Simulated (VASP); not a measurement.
# Si3Ge in VASP: further runs

Aim: see how the results for Si3Ge move with the level of theory and the settings. Levels: PBEsol, r2SCAN. Tasks: single point, molecular dynamics.

Program: VASP 6.6.1. These are calculated values, not measurements. Logs are shortened: lines on timing, memory, paths and dates and some standing lists are left out, and cuts for length are marked.

**1. The cell of the first run**

The typed cell holds 4 atoms: a = 6.726 Å, b = 6.726 Å, c = 6.726 Å, α = 33.58°, β = 33.58°, γ = 33.58°.

**2. Single point, PBEsol**

Input file INCAR:

```
SYSTEM = Si3Ge
PREC = Accurate ; ENCUT = 520
EDIFF = 1E-7 ; ISMEAR = -1
SIGMA = 0.069 ; LREAL = .False.
LASPH = .True. ; NELM = 100
ALGO = Normal ; ISIF = 2
LWAVE = .False. ; LCHARG = .False.
GGA = PS ; NBANDS = 21
```

Input file KPOINTS:

```
regular mesh
0
Gamma
  4 4 4
  0 0 0
```

Input file POSCAR:

```
Si3Ge
1.0
    1.9426527489      1.1215910875      6.3409676215
   -1.9426527489      1.1215910875      6.3409676215
    0.0000000000     -2.2431821750      6.3409676214
Si Ge
3 1
Direct
    0.9961397257     -0.0067096003      0.0284457549
    0.5095185036      0.4968826890      0.4923998686
    0.3846093339      0.3600002008      0.3845659204
    0.8690660560      0.8845701136      0.8632101842
```

Potentials or basis: VASP PAW PBE potentials, release 64 (Si, Ge_d).

Started as:

```sh
cat potpaw_PBE.64/Si/POTCAR potpaw_PBE.64/Ge_d/POTCAR > POTCAR
mpirun -np 1 vasp_std > vasp.out
```

OUTCAR:

```text
SYSTEM = Si3Ge
   PREC = Accurate
   ENCUT = 520
   EDIFF = 1E-7
   ISMEAR = -1
   LREAL = .False.
   LASPH = .True.
   NELM = 100
   ISIF = 2
   GGA = PS

 ion  position               nearest neighbor table
   1  0.996  0.993  0.028-   3 2.29   3 2.36   3 2.40   4 2.55
   2  0.510  0.497  0.492-   4 2.32   3 2.34   4 2.37   4 2.41
   3  0.385  0.360  0.385-   1 2.29   2 2.34   1 2.36   1 2.40
   4  0.869  0.885  0.863-   2 2.32   2 2.37   2 2.41   1 2.55

  LATTYP: Found a trigonal (rhomboedric) cell.
 ALAT       =     6.7260491113
 COS(alpha) =     0.8331599615

  Lattice vectors:

 A1 = (   1.9426527489,   1.1215910875,   6.3409676215)
 A2 = (  -1.9426527489,   1.1215910875,   6.3409676215)
 A3 = (   0.0000000000,  -2.2431821750,   6.3409676214)

Analysis of symmetry for initial positions (statically):
=====================================================================
 Subroutine PRICEL returns:
 Original cell was already a primitive cell.

 Routine SETGRP: Setting up the symmetry group for a
 trigonal (rhombohedral) supercell.

 Subroutine GETGRP returns: Found  1 space group operations
 (whereof  1 operations were pure point group operations)
 out of a pool of 12 trial point group operations.

The static configuration has the point symmetry C_1 .

Analysis of symmetry for dynamics (positions and initial velocities):
=====================================================================
 Subroutine PRICEL returns:
 Original cell was already a primitive cell.

 Routine SETGRP: Setting up the symmetry group for a
 trigonal (rhombohedral) supercell.

 Subroutine GETGRP returns: Found  1 space group operations
 (whereof  1 operations were pure point group operations)
 out of a pool of 12 trial point group operations.

The dynamic configuration has the point symmetry C_1 .

 Subroutine INISYM returns: Found  1 space group operations
 (whereof  1 operations are pure point group operations),
 and found     1 'primitive' translations

----------------------------------------------------------------------------------------

                                     Primitive cell

  volume of cell :      82.8966

  direct lattice vectors                    reciprocal lattice vectors
     1.942652749  1.121591087  6.340967621     0.257380018  0.148598423  0.052568212
    -1.942652749  1.121591087  6.340967621    -0.257380018  0.148598423  0.052568212
     0.000000000 -2.243182175  6.340967621     0.000000000 -0.297196846  0.052568212

  length of vectors
     6.726049111  6.726049111  6.726049111     0.301810176  0.301810176  0.301810176

  position of ions in fractional coordinates (direct lattice)
     0.996139726  0.993290400  0.028445755
     0.509518504  0.496882689  0.492399869
     0.384609334  0.360000201  0.384565920
     0.869066056  0.884570114  0.863210184

  ion indices of the primitive-cell ions
   primitive index   ion index
                 1           1
                 2           2
                 3           3
                 4           4

----------------------------------------------------------------------------------------

 KPOINTS: regular mesh

Automatic generation of k-mesh.
 Grid dimensions read from file:
 generate k-points for:    4    4    4

 Generating k-lattice:

  Cartesian coordinates                     Fractional coordinates (reciprocal lattice)
     0.064345005  0.037149606  0.013142053     0.250000000  0.000000000 -0.000000000
    -0.064345005  0.037149606  0.013142053     0.000000000  0.250000000 -0.000000000
     0.000000000 -0.074299211  0.013142053    -0.000000000 -0.000000000  0.250000000

  Length of vectors
     0.075452544  0.075452544  0.075452544

  Shift w.r.t. Gamma in fractional coordinates (k-lattice)
     0.000000000  0.000000000  0.000000000

 Subroutine IBZKPT returns following result:
 ===========================================

 Found     36 irreducible k-points:

 Following reciprocal coordinates:
            Coordinates               Weight
  0.000000  0.000000  0.000000      1.000000
  0.250000  0.000000 -0.000000      2.000000
  0.000000  0.250000 -0.000000      2.000000
  0.000000  0.000000  0.250000      2.000000
  0.500000  0.000000 -0.000000      1.000000
  0.000000  0.500000 -0.000000      1.000000
[... 16 lines left out ...]
  0.250000  0.250000  0.250000      2.000000
  0.500000  0.250000  0.250000      2.000000
 [... further k-points ...]
   k-points           NKPTS =     36   k-points in BZ     NKDIM =     36   number of bands    NBANDS=     21
   number of dos      NEDOS =    301   number of ions     NIONS =      4
   total plane-waves  NPLWV = 125000
   dimension x,y,z NGX =    50 NGY =   50 NGZ =   50
   dimension x,y,z NGXF=   100 NGYF=  100 NGZF=  100
   ions per type =               3   1
   NGX,Y,Z   is equivalent  to a cutoff of  12.36, 12.36, 12.36 a.u.
   NGXF,Y,Z  is equivalent  to a cutoff of  24.72, 24.72, 24.72 a.u.
 SYSTEM =  Si3Ge
   PREC   = accura    normal or accurate (medium, high low for compatibility)
   ISTART =      0    job   : 0-new  1-cont  2-samecut
   ICHARG =      2    charge: 1-file 2-atom 10-const
   ISPIN  =      1    spin polarized calculation?
   LNONCOLLINEAR =      F non collinear calculations
   LSORBIT =      F    spin-orbit coupling
   LASPH  =      T    aspherical Exc in radial PAW
   ENCUT  =  520.0 eV  38.22 Ry    6.18 a.u.  12.51 12.51 12.51*2*pi/ulx,y,z
   NELM   =    100;   NELMIN=  2; NELMDL= -5     # of ELM steps
   EDIFF  = 0.1E-06   stopping-criterion for ELM
   LREAL  =      F    real-space projection
   EDIFFG = 0.1E-05   stopping-criterion for IOM
   NSW    =      0    number of steps for IOM
   IBRION =     -1    ionic relax: 0-MD 1-quasi-New 2-CG
   NFREE  =      0    steps in history (QN), initial steepest desc. (CG)
   ISIF   =      2    stress and relaxation
   ISYM   =      2    0-nonsym 1-usesym 2-fastsym
   POTIM  = 0.5000    time-step for ionic-motion
   TEBEG  =    0.0;   TEEND  =   0.0 temperature during run
   PSTRESS=    0.0 pullay stress
   NELECT =      26.0000    total number of electrons
   NUPDOWN=      -1.0000    fix difference up-down
   EMIN   =  10.00;   EMAX   =-10.00  energy-range for DOS
   EFERMI =   0.00;   METHOD = LEGACY
   ISMEAR =    -1;   SIGMA  =   0.07  broadening in eV -4-tet -1-fermi 0-gaus
   EFERMI_NEDOS =   21; number of points for ismear=-14 and -15
   IALGO  =     38    algorithm
   IMIX   =      4    mixing-type and parameters
     AMIX     =   0.40;   BMIX     =  1.00
     AMIX_MAG =   1.60;   BMIX_MAG =  1.00
  volume/ion in A,a.u.               =      20.72       139.85
  Fermi-wavevector in a.u.,A,eV,Ry     =   1.112296  2.101935 16.833166  1.237203
  Thomas-Fermi vector in A             =   2.248869
   LORBIT       =      0    0 simple, 1 ext, 2 COOP (PROOUT), +10 PAW based schemes
   GGA     = PS    functional components
   LHFCALC =     F    Hartree Fock is set to
   AEXX    =    0.0000 exact exchange contribution
   IVDW    =     0    specifies the selected vdW correction
   LEPSILON=     F    determine dielectric tensor
   LRPA    =     F    only Hartree local field effects (RPA)
 non-spin polarized calculation
  energy-cutoff  :      520.00
  volume of cell :       82.90
 maximum number of plane-waves:      2243
   NGX = 25   NGY = 25   NGZ = 25

 number of electron      26.0000003 magnetization

 Free energy of the ion-electron system (eV)
  ---------------------------------------------------
  ext. energy  EPLUGINS =         0.00000000
  ---------------------------------------------------
  free energy    TOTEN  =       -21.80268123 eV

  energy without entropy =      -21.79781218  energy(sigma->0) =      -21.80024670

 E-fermi :   5.8056     XC(G=0):  -9.6956

 val. band max:        5.7881596833   @ k =   0.0000   0.0000   0.0000
 cond. band min:       5.9142213962   @ k =   0.5000   0.0000   0.5000
 fundamental gap:      0.1260617128
 Fermi energy:         5.8056069454

 k-point     1 :       0.0000    0.0000    0.0000
  band No.  band energies     occupation
      1     -18.6549      2.00000
      2     -18.6495      2.00000
      3     -18.6437      2.00000
      4     -18.6223      2.00000
      5     -18.6202      2.00000
      6      -6.7045      2.00000
[... 13 lines left out ...]
     20       8.9805      0.00000
     21      12.6871      0.00000

 k-point     2 :       0.2500    0.0000   -0.0000
  band No.  band energies     occupation
      1     -18.6536      2.00000
      2     -18.6472      2.00000
      3     -18.6439      2.00000
      4     -18.6232      2.00000
      5     -18.6179      2.00000
      6      -5.9742      2.00000
[... 13 lines left out ...]
     20      10.9886      0.00000
     21      12.2014      0.00000

 k-point     3 :       0.0000    0.2500   -0.0000
  band No.  band energies     occupation
      1     -18.6530      2.00000
      2     -18.6498      2.00000
      3     -18.6416      2.00000
      4     -18.6218      2.00000
      5     -18.6193      2.00000
      6      -5.9669      2.00000
[... 13 lines left out ...]
     20      10.9565      0.00000
     21      12.2832      0.00000

 k-point     4 :       0.0000    0.0000    0.2500
  band No.  band energies     occupation
      1     -18.6533      2.00000
      2     -18.6485      2.00000
      3     -18.6427      2.00000
      4     -18.6223      2.00000
      5     -18.6188      2.00000
      6      -5.9743      2.00000
[... 13 lines left out ...]
     20      11.0152      0.00000
     21      12.3175      0.00000

 k-point     5 :       0.5000    0.0000   -0.0000
  band No.  band energies     occupation
      1     -18.6539      2.00000
      2     -18.6453      2.00000
      3     -18.6430      2.00000
      4     -18.6238      2.00000
      5     -18.6149      2.00000
      6      -4.2744      2.00000
[... 13 lines left out ...]
     20      11.4419      0.00000
     21      12.1353      0.00000
[... 382 lines left out ...]
     20      15.3211      0.00000
     21      15.3723      0.00000

 k-point    22 :       0.0000    0.5000    0.5000
  band No.  band energies     occupation
      1     -18.6539      2.00000
      2     -18.6453      2.00000
      3     -18.6430      2.00000
      4     -18.6238      2.00000
      5     -18.6149      2.00000
      6      -4.4271      2.00000
[... 13 lines left out ...]
     20      15.2332      0.00000
     21      15.3535      0.00000

 k-point    23 :       0.2500    0.2500    0.2500
  band No.  band energies     occupation
      1     -18.6549      2.00000
      2     -18.6495      2.00000
      3     -18.6437      2.00000
      4     -18.6223      2.00000
      5     -18.6202      2.00000
      6      -6.5197      2.00000
[... 13 lines left out ...]
     20       9.7141      0.00000
     21      12.9250      0.00000

 k-point    24 :       0.5000    0.2500    0.2500
  band No.  band energies     occupation
      1     -18.6536      2.00000
      2     -18.6472      2.00000
      3     -18.6439      2.00000
      4     -18.6232      2.00000
      5     -18.6179      2.00000
      6      -5.6765      2.00000
[... 13 lines left out ...]
     20      11.3150      0.00000
     21      11.4366      0.00000

 [... further k-points ...]
[... 5 lines left out ...]
  --------------------------------------------------------------------------------------
  -------------------------------------------------------------------------------------
  Total        1.4860266      0.5160840     -1.4950769     -0.1223889     -0.2749272      0.0609979
  in kB       28.7210716      9.9745758    -28.8959919     -2.3654631     -5.3136348      1.1789326
  external PRESSURE =       3.2665518 kB  Pullay stress =       0.0000000 kB

 VOLUME and BASIS-vectors are now :
 -----------------------------------------------------------------------------
  energy-cutoff  :      520.00
  volume of cell :       82.90
      direct lattice vectors                 reciprocal lattice vectors
     1.942652749  1.121591087  6.340967621     0.257380018  0.148598423  0.052568212
    -1.942652749  1.121591087  6.340967621    -0.257380018  0.148598423  0.052568212
     0.000000000 -2.243182175  6.340967621     0.000000000 -0.297196846  0.052568212

 POSITION                                       TOTAL-FORCE (eV/Angst)
 -----------------------------------------------------------------------------------
      0.00554      2.16752     12.79529         0.583265      0.689681     -1.031011
      0.02455      0.02423      9.50385        -0.710402      0.097843     -0.224842
      0.04781     -0.02750      7.16006        -0.614482     -0.598495      0.170059
     -0.03012      0.03053     16.59334         0.741619     -0.189029      1.085794
 -----------------------------------------------------------------------------------
    total drift:                               -0.000170     -0.000074     -0.000620

  FREE ENERGIE OF THE ION-ELECTRON SYSTEM (eV)
  ---------------------------------------------------
  free  energy   TOTEN  =       -21.8026812276 eV

  energy  without entropy=      -21.7978121796  energy(sigma->0) =      -21.80024670
```

It took 2.2 min on 1 thread of Intel Xeon Platinum 8259CL at 2.50GHz (Skylake/Cascade Lake), shared host; peak memory 0.36 GiB.

What came out:

| Item | Value |
| --- | --- |
| Free energy | -21.8027 eV |
| Pressure | 0.3 GPa |
| Largest force | 1.371 eV/Å |
| Band gap on the k mesh | 0.13 eV, indirect (least direct gap 0.81 eV) |

Forces in eV/Å, atoms in the order of the input:
```
Si   0.583  0.690 -1.031
Si  -0.710  0.098 -0.225
Si  -0.614 -0.598  0.170
Ge   0.742 -0.189  1.086
```

Caveat: the k points lie up to 0.47 Å⁻¹ apart; the PAW data sets were made with another functional, which shifts forces and pressure a little.

**3. Molecular dynamics, PBEsol**

Input file INCAR:

```
PREC = Accurate ; ENCUT = 520
EDIFF = 1E-5 ; ISMEAR = -1
SIGMA = 0.069 ; LREAL = F
LASPH = T ; NELM = 100
ALGO = Normal ; ISIF = 2
LWAVE = F ; LCHARG = T
GGA = PS ; IBRION = 0
NSW = 40 ; POTIM = 1.0
TEBEG = 800.0 ; TEEND = 800.0
ISYM = 0 ; NELMIN = 4
RANDOM_SEED = 4737 0 0 ; MDALGO = 2
SMASS = 0
```

Input file KPOINTS:

```
Automatic mesh
0
Gamma
  4 4 4
```

Input file POSCAR:

```
Si3Ge
1.0
    1.9426527489      1.1215910875      6.3409676215
   -1.9426527489      1.1215910875      6.3409676215
    0.0000000000     -2.2431821750      6.3409676214
Si Ge
3 1
Direct
    1.0013363433      0.0013363433      0.0013363433
    0.4987055952      0.4987055952      0.4987055952
    0.3750071689      0.3750071689      0.3750071689
    0.8749508926      0.8749508926      0.8749508926
```

Potentials or basis: VASP PAW PBE potentials, release 64 (Si, Ge_d).

Started as:

```sh
cat potpaw_PBE.64/Si/POTCAR potpaw_PBE.64/Ge_d/POTCAR > POTCAR
mpirun -np 1 vasp_std > vasp.out
```

Run time: 27 min. Hardware: 1 thread of Intel Xeon Platinum 8259CL at 2.50GHz (Skylake/Cascade Lake), shared host; peak memory 0.42 GiB.

Caveat: the k points lie up to 0.47 Å⁻¹ apart; the PAW data sets were made with another functional, which shifts forces and pressure a little.

**4. Single point, r2SCAN**

Input file POSCAR:

```
Si3Ge
1.0
    1.9430100000      1.1217970000      6.3421320000
   -1.9430100000      1.1217970000      6.3421320000
    0.0000000000     -2.2435940000      6.3421320000
Si Ge
3 1
Direct
    0.9899246372      0.0081793039      0.0107782455
    0.4901857651      0.4986669361      0.4991286274
    0.3743541333      0.3929093647      0.3585875565
    0.8839732047      0.8578287175      0.8855814247
```

Input file INCAR.step1:

```
PREC = Accurate
ENCUT = 520
ISMEAR = -1
SIGMA = 0.069
LREAL = F
LASPH = T
NELM = 80
NBANDS = 21
GGA = PE
ALGO = Normal
EDIFF = 1E-4
LWAVE = T
LCHARG = F
```

Input file INCAR.step2:

```
PREC = Accurate
ENCUT = 520
EDIFF = 1E-7
ISMEAR = -1
SIGMA = 0.069
LREAL = F
LASPH = T
NELM = 80
ALGO = Normal
ISIF = 2
LWAVE = F
LCHARG = F
METAGGA = R2SCAN
LMIXTAU = T
NBANDS = 21
ISTART = 1
```

KPOINTS is that of step 3.

Started as:

```sh
cat potpaw_PBE.64/Si/POTCAR potpaw_PBE.64/Ge_d/POTCAR > POTCAR
cp INCAR.step1 INCAR
mpirun -np 1 vasp_std > vasp.out
cp INCAR.step2 INCAR
mpirun -np 1 vasp_std > vasp.out
```

Run time: 6.9 min. Hardware: 1 thread of Intel Xeon 6975P-C (Granite Rapids), shared host; peak memory 0.38 GiB.

The run converged. Its results:

| Property | Result |
| --- | --- |
| Free energy | -39.8635 eV |
| Pressure | 0.3 GPa |
| Largest force | 1.201 eV/Å |
| Band gap on the k mesh | 0.31 eV, indirect (least direct gap 1.11 eV) |

Forces on the atoms (eV/Å):
```
Si   0.055  0.985 -0.382
Si   0.723 -0.156  0.946
Si  -0.004 -1.017 -0.263
Ge  -0.774  0.189 -0.301
```

Stress tensor (GPa, compression positive):
```
 1.26  0.83 -0.59
 0.83 -0.51 -0.56
-0.59 -0.56  0.18
```

Levels at points of the mesh, in eV from the valence-band top:
```tsv
k point	band 11	band 12	band 13	band 14	band 15	band 16
(0.00, 0.00, 0.00)	-0.57	-0.28	0.00	1.11	2.07	2.34
(0.50, 0.00, 0.00)	-4.09	-2.89	-2.37	1.14	1.86	4.23
(0.00, 0.50, 0.00)	-3.98	-2.89	-2.54	1.13	1.65	4.29
(0.00, 0.00, 0.50)	-4.06	-3.12	-2.40	0.91	1.79	4.35
(0.50, 0.50, 0.00)	-3.40	-1.81	-1.55	0.39	0.51	1.29
(0.50, 0.00, 0.50)	-3.42	-1.84	-1.54	0.44	0.60	1.23
(0.00, 0.50, 0.50)	-3.39	-1.74	-1.50	0.31	0.65	1.33
(0.50, 0.50, 0.50)	-1.23	-1.06	-0.62	1.49	1.91	2.81
```

Caveat: the k points lie up to 0.47 Å⁻¹ apart; the PAW data sets were made with another functional, which shifts forces and pressure a little. A k mesh can miss the band edges.

**5. Overview**

| task | level | cell | gap on the mesh (eV) | pressure (GPa) | largest force (eV/Å) |
| --- | --- | --- | --- | --- | --- |
| single point | PBEsol | a = 6.726 Å, angles 33.6°, 4 atoms | 0.13 | 0.3 | 1.37 |
| molecular dynamics | PBEsol | a = 6.726 Å, angles 33.6°, 4 atoms | - | - | - |
| single point | r2SCAN | a = 6.727 Å, angles 33.6°, 4 atoms | 0.31 | 0.3 | 1.20 |

Alike in all rows: potentials or basis VASP PAW PBE potentials, release 64 (Si, Ge_d); no spin polarisation; k mesh 4 × 4 × 4; cutoff (eV) 520; smearing fermi-dirac 0.069 eV.

Caveats: all runs use coarse meshes; the PAW data sets were made with another functional, which shifts forces and pressure a little.

Absolute energies hang on the potentials; compare differences alone.
